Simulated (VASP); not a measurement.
# AlB2P3 (I-4m2) in VASP: relaxation of cell and atoms with PBE

Aim: the relaxation of cell and atoms of AlB2P3 with PBE.

Everything below comes from runs of VASP 6.6.1. Logs are shortened: lines on timing, memory, paths and dates and some standing lists are left out, and cuts for length are marked.

### Step 1. The cell of the first run

The structure is tetragonal, space group I-4m2 (No. 119). Conventional cell: a = 3.396 Å, b = 3.396 Å, c = 15.080 Å, α = 90.00°, β = 90.00°, γ = 90.00°. Within 3.1 Å of Al (site symmetry -4m2) lie 4 P at 2.31 Å. Within 2.7 Å of B (site symmetry 2mm) lie 4 P at 2.02 to 2.03 Å. Within 2.7 Å of P (site symmetry 2mm) lie 2 B at 2.02 Å and 2 Al at 2.31 Å. P (site symmetry -4m2) has 4 B at 2.03 Å within 2.7 Å.

### Step 2. Relaxation of cell and atoms, PBE

Input file INCAR:

```
ALGO = Normal ; EDIFF = 1E-7
EDIFFG = -0.01 ; ENCUT = 600
GGA = PE ; IBRION = 2
ISIF = 3 ; ISMEAR = 0
LASPH = True ; LCHARG = False
LREAL = False ; LWAVE = False
NELM = 100 ; NSW = 100
PREC = Accurate ; SIGMA = 0.02
```

Input file KPOINTS:

```
k-points
0
Gamma
  12 12 12
```

Input file POSCAR:

```
AlB2P3
1.0
   -1.6978036118      1.6978036118      7.5401271665
    1.6978036118     -1.6978036118      7.5401271665
    1.6978036118      1.6978036118     -7.5401271665
Al B P
1 2 3
Direct
    0.5000000000      0.5000000000      0.0000000000
    0.8236041495      0.8236041495      0.0000000000
    0.1763958505      0.1763958505      0.0000000000
    0.6037895207      0.1037895207      0.5000000000
    0.2500000000      0.7500000000      0.5000000000
    0.8962104793      0.3962104793      0.5000000000
```

Potentials or basis: VASP PAW PBE potentials, release 64 (Al, B, P).

Command:

```bash
> cat potpaw_PBE.64/Al/POTCAR potpaw_PBE.64/B/POTCAR potpaw_PBE.64/P/POTCAR > POTCAR
> mpirun -np 1 vasp_std > vasp.out
```

OUTCAR:

```text
EDIFF = 1E-7
   EDIFFG = -0.01
   ENCUT = 600
   GGA = PE
   IBRION = 2
   ISIF = 3
   ISMEAR = 0
   LASPH = True
   LREAL = False
   NELM = 100
   NSW = 100
   PREC = Accurate

 ion  position               nearest neighbor table
   1  0.500  0.500  0.000-   4 2.31   6 2.31   4 2.31   6 2.31
   2  0.824  0.824  0.000-   6 2.02   6 2.02   5 2.03   5 2.03
   3  0.176  0.176  0.000-   4 2.02   4 2.02   5 2.03   5 2.03
   4  0.604  0.104  0.500-   3 2.02   3 2.02   1 2.31   1 2.31
   5  0.250  0.750  0.500-   2 2.03   3 2.03   2 2.03   3 2.03
   6  0.896  0.396  0.500-   2 2.02   2 2.02   1 2.31   1 2.31

  LATTYP: Found a body centered tetragonal cell.
 ALAT       =     3.3956072236
 C/A-ratio  =     4.4411068006

  Lattice vectors:

 A1 = (  -1.6978036118,   1.6978036118,   7.5401271665)
 A2 = (   1.6978036118,  -1.6978036118,   7.5401271665)
 A3 = (   1.6978036118,   1.6978036118,  -7.5401271665)

Analysis of symmetry for initial positions (statically):
=====================================================================
 Subroutine PRICEL returns:
 Original cell was already a primitive cell.

 Routine SETGRP: Setting up the symmetry group for a
 body centered tetragonal supercell.

 Subroutine GETGRP returns: Found  8 space group operations
 (whereof  8 operations were pure point group operations)
 out of a pool of 16 trial point group operations.

The static configuration has the point symmetry D_2d.

Analysis of symmetry for dynamics (positions and initial velocities):
=====================================================================
 Subroutine PRICEL returns:
 Original cell was already a primitive cell.

 Routine SETGRP: Setting up the symmetry group for a
 body centered tetragonal supercell.

 Subroutine GETGRP returns: Found  8 space group operations
 (whereof  8 operations were pure point group operations)
 out of a pool of 16 trial point group operations.

The dynamic configuration has the point symmetry D_2d.

 Subroutine INISYM returns: Found  8 space group operations
 (whereof  8 operations are pure point group operations),
 and found     1 'primitive' translations

----------------------------------------------------------------------------------------

                                     Primitive cell

  volume of cell :      86.9388

  direct lattice vectors                    reciprocal lattice vectors
    -1.697803612  1.697803612  7.540127166     0.000000000  0.294498137  0.066311879
     1.697803612 -1.697803612  7.540127166     0.294498137  0.000000000  0.066311879
     1.697803612  1.697803612 -7.540127166     0.294498137  0.294498137  0.000000000

  length of vectors
     7.913191006  7.913191006  7.913191006     0.301871525  0.301871525  0.416483259

  position of ions in fractional coordinates (direct lattice)
     0.500000000  0.500000000  0.000000000
     0.823604149  0.823604149  0.000000000
     0.176395851  0.176395851  0.000000000
     0.603789521  0.103789521  0.500000000
     0.250000000  0.750000000  0.500000000
     0.896210479  0.396210479  0.500000000

  ion indices of the primitive-cell ions
   primitive index   ion index
                 1           1
                 2           2
                 3           3
                 4           4
                 5           5
                 6           6

----------------------------------------------------------------------------------------

 KPOINTS: k-points

Automatic generation of k-mesh.
 Grid dimensions read from file:
 generate k-points for:   12   12   12

 Generating k-lattice:

  Cartesian coordinates                     Fractional coordinates (reciprocal lattice)
     0.000000000  0.024541511  0.005525990     0.083333333 -0.000000000  0.000000000
     0.024541511  0.000000000  0.005525990    -0.000000000  0.083333333  0.000000000
     0.024541511  0.024541511  0.000000000     0.000000000  0.000000000  0.083333333

  Length of vectors
     0.025155960  0.025155960  0.034706938

  Shift w.r.t. Gamma in fractional coordinates (k-lattice)
     0.000000000  0.000000000  0.000000000

 Subroutine IBZKPT returns following result:
 ===========================================

 Found    163 irreducible k-points:

 Following reciprocal coordinates:
            Coordinates               Weight
  0.000000  0.000000  0.000000      1.000000
  0.083333 -0.000000  0.000000      8.000000
  0.166667  0.000000 -0.000000      8.000000
  0.250000  0.000000 -0.000000      8.000000
  0.333333 -0.000000  0.000000      8.000000
  0.416667  0.000000  0.000000      8.000000
[... 16 lines left out ...]
  0.500000  0.166667  0.000000     16.000000
 -0.416667  0.166667 -0.000000     16.000000
 [... further k-points ...]
   k-points           NKPTS =    163   k-points in BZ     NKDIM =    163   number of bands    NBANDS=     16
   number of dos      NEDOS =    301   number of ions     NIONS =      6
   total plane-waves  NPLWV = 262144
   dimension x,y,z NGX =    64 NGY =   64 NGZ =   64
   dimension x,y,z NGXF=   128 NGYF=  128 NGZF=  128
   ions per type =               1   2   3
   NGX,Y,Z   is equivalent  to a cutoff of  13.45, 13.45, 13.45 a.u.
   NGXF,Y,Z  is equivalent  to a cutoff of  26.89, 26.89, 26.89 a.u.
 SYSTEM =  unknown system
   PREC   = accura    normal or accurate (medium, high low for compatibility)
   ISTART =      0    job   : 0-new  1-cont  2-samecut
   ICHARG =      2    charge: 1-file 2-atom 10-const
   ISPIN  =      1    spin polarized calculation?
   LNONCOLLINEAR =      F non collinear calculations
   LSORBIT =      F    spin-orbit coupling
   LASPH  =      T    aspherical Exc in radial PAW
   ENCUT  =  600.0 eV  44.10 Ry    6.64 a.u.  15.80 15.80 15.80*2*pi/ulx,y,z
   NELM   =    100;   NELMIN=  2; NELMDL= -5     # of ELM steps
   EDIFF  = 0.1E-06   stopping-criterion for ELM
   LREAL  =      F    real-space projection
   EDIFFG = -.1E-01   stopping-criterion for IOM
   NSW    =    100    number of steps for IOM
   IBRION =      2    ionic relax: 0-MD 1-quasi-New 2-CG
   NFREE  =      1    steps in history (QN), initial steepest desc. (CG)
   ISIF   =      3    stress and relaxation
   ISYM   =      2    0-nonsym 1-usesym 2-fastsym
   POTIM  = 0.5000    time-step for ionic-motion
   TEBEG  =    0.0;   TEEND  =   0.0 temperature during run
   PSTRESS=    0.0 pullay stress
   NELECT =      24.0000    total number of electrons
   NUPDOWN=      -1.0000    fix difference up-down
   EMIN   =  10.00;   EMAX   =-10.00  energy-range for DOS
   EFERMI =   0.00;   METHOD = LEGACY
   ISMEAR =     0;   SIGMA  =   0.02  broadening in eV -4-tet -1-fermi 0-gaus
   EFERMI_NEDOS =   21; number of points for ismear=-14 and -15
   IALGO  =     38    algorithm
   IMIX   =      4    mixing-type and parameters
     AMIX     =   0.40;   BMIX     =  1.00
     AMIX_MAG =   1.60;   BMIX_MAG =  1.00
  volume/ion in A,a.u.               =      14.49        97.78
  Fermi-wavevector in a.u.,A,eV,Ry     =   1.065960  2.014371 15.459888  1.136270
  Thomas-Fermi vector in A             =   2.201528
   LORBIT       =      0    0 simple, 1 ext, 2 COOP (PROOUT), +10 PAW based schemes
   GGA     = PE    functional components
   LHFCALC =     F    Hartree Fock is set to
   AEXX    =    0.0000 exact exchange contribution
   IVDW    =     0    specifies the selected vdW correction
   LEPSILON=     F    determine dielectric tensor
   LRPA    =     F    only Hartree local field effects (RPA)
 conjugate gradient relaxation of ions
 non-spin polarized calculation
 Gauss-broadening in eV      SIGMA  =   0.02
  energy-cutoff  :      600.00
  volume of cell :       86.94
 maximum number of plane-waves:      2932
   NGX = 31   NGY = 31   NGZ = 31

--------------------------------------- Ionic step        1  -------------------------------------------

 number of electron      24.0000000 magnetization

 Free energy of the ion-electron system (eV)
  ---------------------------------------------------
  ext. energy  EPLUGINS =         0.00000000
  ---------------------------------------------------
  free energy    TOTEN  =       -34.95628864 eV

  energy without entropy =      -34.95628864  energy(sigma->0) =      -34.95628864

------------------------ aborting loop because EDIFF is reached ----------------------------------------

  FORCE on cell =-STRESS in cart. coord.  units (eV):
  Direction    XX          YY          ZZ          XY          YZ          ZX
  --------------------------------------------------------------------------------------
  -------------------------------------------------------------------------------------
  Total       -0.1279215     -0.1279215     -0.0547051      0.0000000     -0.0000000      0.0000000
  in kB       -2.3574391     -2.3574391     -1.0081488      0.0000000     -0.0000000      0.0000000
  external PRESSURE =      -1.9076756 kB  Pullay stress =       0.0000000 kB
[... 65 lines left out ...]
  energy  without entropy=      -34.9563629331  energy(sigma->0) =      -34.95636293

--------------------------------------- Ionic step        3  -------------------------------------------

 number of electron      24.0000000 magnetization

 Free energy of the ion-electron system (eV)
  ---------------------------------------------------
  ext. energy  EPLUGINS =         0.00000000
  ---------------------------------------------------
  free energy    TOTEN  =       -34.95638842 eV

  energy without entropy =      -34.95638842  energy(sigma->0) =      -34.95638842

 E-fermi :   7.0398     XC(G=0): -10.2238

 val. band max:        6.9632745531   @ k =   0.0000   0.0000   0.0000
 cond. band min:       7.5860209603   @ k =   0.5000   0.5000   0.5000
 fundamental gap:      0.6227464072
 Fermi energy:         7.0397690739

 k-point     1 :       0.0000    0.0000    0.0000
  band No.  band energies     occupation
      1      -7.8088      2.00000
      2      -5.8399      2.00000
      3      -4.8597      2.00000
      4       0.8606      2.00000
      5       1.1989      2.00000
      6       2.6980      2.00000
[... 8 lines left out ...]
     15       9.0264      0.00000
     16       9.3724      0.00000
[... 420 lines left out ...]
  band No.  band energies     occupation
      1      -5.8044      2.00000
      2      -4.7288      2.00000
      3      -4.3070      2.00000
      4      -1.1644      2.00000
      5      -0.7761      2.00000
      6       1.2900      2.00000
[... 8 lines left out ...]
     15      10.4188      0.00000
     16      11.2779      0.00000

 [... further k-points ...]

------------------------ aborting loop because EDIFF is reached ----------------------------------------

  FORCE on cell =-STRESS in cart. coord.  units (eV):
  Direction    XX          YY          ZZ          XY          YZ          ZX
  --------------------------------------------------------------------------------------
  -------------------------------------------------------------------------------------
  Total       -0.0052770     -0.0052770      0.0400777      0.0000000      0.0000000      0.0000000
  in kB       -0.0974116     -0.0974116      0.7398188      0.0000000      0.0000000      0.0000000
  external PRESSURE =       0.1816652 kB  Pullay stress =       0.0000000 kB
[... 21 lines left out ...]
  FREE ENERGIE OF THE ION-ELECTRON SYSTEM (eV)
  ---------------------------------------------------
  free  energy   TOTEN  =       -34.9563884245 eV

  energy  without entropy=      -34.9563884245  energy(sigma->0) =      -34.95638842

 reached required accuracy - stopping structural energy minimisation
```

Run time: 75 min. Hardware: 1 thread of Intel Xeon 8259CL, shared host; peak memory 0.81 GiB.

What came out:

```yaml
Free_energy: -34.9564 eV
Relaxed_volume: 14.47 Å³/atom
Relaxed_cell: a = 7.911 Å, b = 7.911 Å, c = 7.911 Å, α = 155.23°, β = 155.23°, γ = 35.31°
Space_group_after_relaxing_to_0.1_Å: I-4m2 (No. 119)
Energy_gained_by_relaxing: 0.0 meV/atom
Ionic_steps: 3
Pressure_after_relaxing: 0.0 GPa
Band_gap_on_the_k_mesh: 0.62 eV (least direct gap 0.74 eV)
```

Stress tensor (GPa, compression positive):
```
-0.01  0.00  0.00
 0.00 -0.01  0.00
 0.00  0.00  0.07
```

Final structure:
```
Al B P
1.0
    -1.69664    1.69664    7.53791
     1.69664   -1.69664    7.53791
     1.69664    1.69664   -7.53791
Al B P
1 2 3
Direct
  0.50000 0.50000 0.00000
  0.82360 0.82360 0.00000
  0.17640 0.17640 0.00000
  0.60377 0.10377 0.50000
  0.25000 0.75000 0.50000
  0.89623 0.39623 0.50000
```

Levels at points of the mesh, in eV from the valence-band top:
```tsv
k point	band 10	band 11	band 12	band 13	band 14	band 15
(0.00, 0.00, 0.00)	-0.71	0.00	0.00	0.74	0.83	2.06
(0.50, 0.00, 0.00)	-2.73	-2.12	-0.45	1.76	2.61	3.03
(0.50, 0.50, 0.00)	-4.78	-3.96	-3.79	0.71	1.01	2.36
(0.50, 0.50, 0.50)	-2.44	-0.54	-0.54	0.62	0.88	1.82
```

Caveat: semilocal functionals underestimate gaps, and a narrow one can read as zero. A k mesh can miss the band edges.
